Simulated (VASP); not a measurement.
Here is a VASP 6.6.1 calculation.

Contents of POSCAR:

```
Zr
1.0
    5.0328000000      0.0000000000      0.0000000000
   -2.5164000000      4.3585326500      0.0000000000
    0.0000000000      0.0000000000      3.1324000000
Zr
3
Direct
    0.6666666700      0.3333333300      0.5000000000
    0.3333333300      0.6666666700      0.5000000000
    0.0000000000      0.0000000000      0.0000000000
```

INCAR.step1

```
ALGO = Normal ; EDIFF = 1E-5
ENCUT = 550 ; GGA = PE
GGA_COMPAT = False ; ISMEAR = 0
LASPH = True ; LCHARG = False
LREAL = False ; LWAVE = True
NBANDS = 25 ; NELM = 120
PREC = Accurate ; SIGMA = 0.1
```

File INCAR.step2:

```
ALGO = Normal ; BPARAM = 11.95
CPARAM = 0.0093 ; EDIFF = 1E-6
ENCUT = 550 ; GGA_COMPAT = False
ISIF = 2 ; ISMEAR = 0
ISTART = 1 ; IVDW_NL = 2
LASPH = True ; LCHARG = True
LELF = True ; LMIXTAU = True
LREAL = False ; LUSE_VDW = True
LVHAR = True ; LWAVE = False
METAGGA = R2SCAN ; NBANDS = 25
NELM = 120 ; PREC = Accurate
SIGMA = 0.1
```

Contents of KPOINTS:

```
k-points
0
Gamma
  6 6 6
```

Potentials or basis: VASP PAW PBE potentials, release 64 (Zr_sv).

Command:

```sh
$ cat potpaw_PBE.64/Zr_sv/POTCAR > POTCAR
$ cp INCAR.step1 INCAR
$ mpirun -np 1 vasp_std > vasp.out
$ cp INCAR.step2 INCAR
$ mpirun -np 1 vasp_std > vasp.out
```

**Question.** Predict the pressure.

**Answer.** 0.1 GPa.

**Question.** What does it give for the band gap on the k mesh?

**Answer.** Zero (bands 18 and 19 overlap by 0.32 eV).

Stress tensor (GPa, compression positive):
```
-0.44  0.00  0.00
 0.00 -0.44  0.00
 0.00  0.00  1.31
```

Caveat: the PAW data sets were made with another functional, which shifts forces and pressure a little.

Run time: the VASP run behind this (3 atoms in its input) took 5 min of wall time on one MPI rank of virtual AMD Turin. The host was shared, so the time is rough.
